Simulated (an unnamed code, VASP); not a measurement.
LuH2 in VASP and in the unnamed code

Contents of INCAR:

```
SYSTEM = LuH2
PREC = Accurate
ENCUT = 600
EDIFF = 1E-6
ISMEAR = 0
SIGMA = 0.1
LREAL = .FALSE.
LASPH = .TRUE.
NELM = 80
ALGO = Normal
ISIF = 3
LWAVE = .FALSE.
LCHARG = .FALSE.
GGA = CA
IBRION = 2
NSW = 80
EDIFFG = -0.01
```

KPOINTS

```
Automatic mesh
0
G
  11 11 11
  0 0 0
```

POSCAR

```
LuH2
1.0
    0.0000000000      2.5165000000      2.5165000000
    2.5165000000      0.0000000000      2.5165000000
    2.5165000000      2.5165000000      0.0000000000
Lu H
1 2
Direct
    0.0000000000      0.0000000000      0.0000000000
    0.2500000000      0.2500000000      0.2500000000
    0.7500000000      0.7500000000      0.7500000000
```

Input for the unnamed code:

```yaml
crystal:
  lattice:
    - [0.0, 2.5165, 2.5165]
    - [2.5165, 0.0, 2.5165]
    - [2.5165, 2.5165, 0.0]
  atoms:
    - { symbol: Lu, position: [0.0, 0.0, 0.0] }
    - { symbol: H, position: [0.25, 0.25, 0.25] }
    - { symbol: H, position: [0.75, 0.75, 0.75] }
basis:
  ecutwfc: 435.382179935808
kpoints:
  mp_grid:
    grid: [11, 11, 11]
hamiltonian:
  xc: lda
  dispersion: none
scf:
  occupations:
    method: gaussian
    width: 0.1
relax:
  cell: {}
```

Alike in both runs: task relaxation of cell and atoms; functional LDA; k mesh 11 × 11 × 11; occupations gaussian, width 0.1 eV; no spin polarisation.

|  | VASP | unnamed code |
| --- | --- | --- |
| version | VASP 6.6.1 | unnamed code |
| potentials or method | VASP PAW PBE potentials, release 64 (Lu, H), cutoff 600 eV | plane waves, PAW |
| valence electrons in the cell | 27 | 27 |

```tsv
	VASP	unnamed code	unnamed code less VASP
relaxed volume (Å³/atom)	9.93	9.87	-0.063
relaxed length of the cell vector where the two differ most in proportion (Å)	3.479	3.472	-0.0074
```

VASP's potentials were made for PBE, not for LDA. LDA's correlation is that of Perdew and Zunger in VASP and of Perdew and Wang (1992) in the unnamed code.

Spin-orbit coupling is off throughout.
